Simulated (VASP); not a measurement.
Here is a VASP 6.6.1 calculation.

File INCAR:

```
SYSTEM = Li
PREC     = Accurate       ! precision mode
ENCUT    = 650            ! plane-wave cutoff, eV
EDIFF    = 1E-6           ! SCF threshold, eV
ISMEAR   = 0              ! smearing method
SIGMA    = 0.1            ! smearing width, eV
LREAL    = .FALSE.        ! projectors in reciprocal space
LASPH    = .TRUE.         ! aspherical terms in the spheres
NELM     = 120            ! most SCF steps
ALGO     = Normal         ! electronic algorithm
ISIF     = 2              ! what is computed and relaxed
LWAVE    = .FALSE.        ! write WAVECAR
LCHARG   = .FALSE.        ! write CHGCAR
GGA      = PE             ! functional
NBANDS   = 8              ! bands
GGA_COMPAT= .FALSE.
```

The input KPOINTS:

```
regular mesh
0
G
  6 6 6
  0 0 0
```

Contents of POSCAR:

```
Li
1.0
    0.0000000000     -4.1637240000      0.0000000000
    4.1637240000      0.0000000000      0.0000000000
   -2.0818620000      2.0818620000      7.0665450000
Li
1
Direct
    0.2500000000      0.7500000000      0.5000000000
```

Potentials or basis: VASP PAW PBE potentials, release 64 (Li_sv).

The run is started by

```bash
$ cat potpaw_PBE.64/Li_sv/POTCAR > POTCAR
$ mpirun -np 1 vasp_std > vasp.out
```

(1) Estimate the band gap on the k mesh.

(2) Estimate the pressure.

Answers

(1) zero (an odd number of electrons rules out a gap without spin polarisation).

(2) -0.9 GPa.

The PBE single point behind this took 20 s of wall time on one MPI rank of Intel Xeon Platinum 8375C (Ice Lake). The host was shared, so the time is rough.
